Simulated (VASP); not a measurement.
A run of VASP 6.6.1 is set up as follows.

File INCAR:

```
ALGO     = Normal         # electronic algorithm
EDIFF    = 1E-7           # SCF threshold, eV
EDIFFG   = -0.01          # ionic threshold
ENCUT    = 600            # plane-wave cutoff, eV
GGA      = PE             # functional
GGA_COMPAT= False        
IBRION   = 2              # ionic algorithm
ISIF     = 3              # what is computed and relaxed
ISMEAR   = 0              # smearing method
LASPH    = True           # aspherical terms in the spheres
LCHARG   = False          # write CHGCAR
LREAL    = False          # projectors in reciprocal space
LWAVE    = False          # write WAVECAR
NELM     = 120            # most SCF steps
NELMIN   = 4            
NSW      = 100            # ionic steps
PREC     = Accurate       # precision mode
SIGMA    = 0.1            # smearing width, eV
```

File KPOINTS:

```
k-points
0
Gamma
  18 18 18
```

File POSCAR:

```
Be2Pt
1.0
   -1.5285504093      1.5285504093      7.1663395754
    1.5285504093     -1.5285504093      7.1663395754
    1.5285504093      1.5285504093     -7.1663395754
Be Pt
4 2
Direct
    0.4252673224      0.4252673224      0.0000000000
    0.1752673224      0.6752673224      0.5000000000
    0.3247326776      0.8247326776      0.5000000000
    0.5747326776      0.5747326776      0.0000000000
    0.0000000000      0.0000000000      0.0000000000
    0.7500000000      0.2500000000      0.5000000000
```

Potentials or basis: VASP PAW PBE potentials, release 64 (Be, Pt).

The run is started by

```bash
$ cat potpaw_PBE.64/Be/POTCAR potpaw_PBE.64/Pt/POTCAR > POTCAR
$ mpirun -np 1 vasp_std > vasp.out
```

Question: What does it give for the relaxed volume?

Answer: 11.15 Å³/atom.

Question: Estimate the relaxed cell.

Answer: a = 7.489 Å, b = 7.489 Å, c = 7.489 Å, α = 156.47°, β = 156.47°, γ = 33.52°.

Question: What does it give for the space group after relaxing (to 0.1 Å)?

Answer: I4_1/amd (No. 141).

Question: Predict the band gap on the k mesh.

Answer: Zero (bands 14 and 15 overlap by 2.90 eV).

Final structure:
```
Be Pt
1.0
    -1.52715    1.52715    7.17077
     1.52715   -1.52715    7.17077
     1.52715    1.52715   -7.17077
Be Pt
4 2
Direct
  0.42516 0.42516 0.00000
  0.17516 0.67516 0.50000
  0.32484 0.82484 0.50000
  0.57484 0.57484 0.00000
  0.00000 0.00000 0.00000
  0.75000 0.25000 0.50000
```

Caveat: spin-orbit coupling is left out, which moves the levels of the heavy elements.

The PBE cell relaxation behind this (6 atoms in its input) took 36 min on one MPI rank of Intel Xeon 6975P-C (Granite Rapids). The host was shared, so the time is rough.
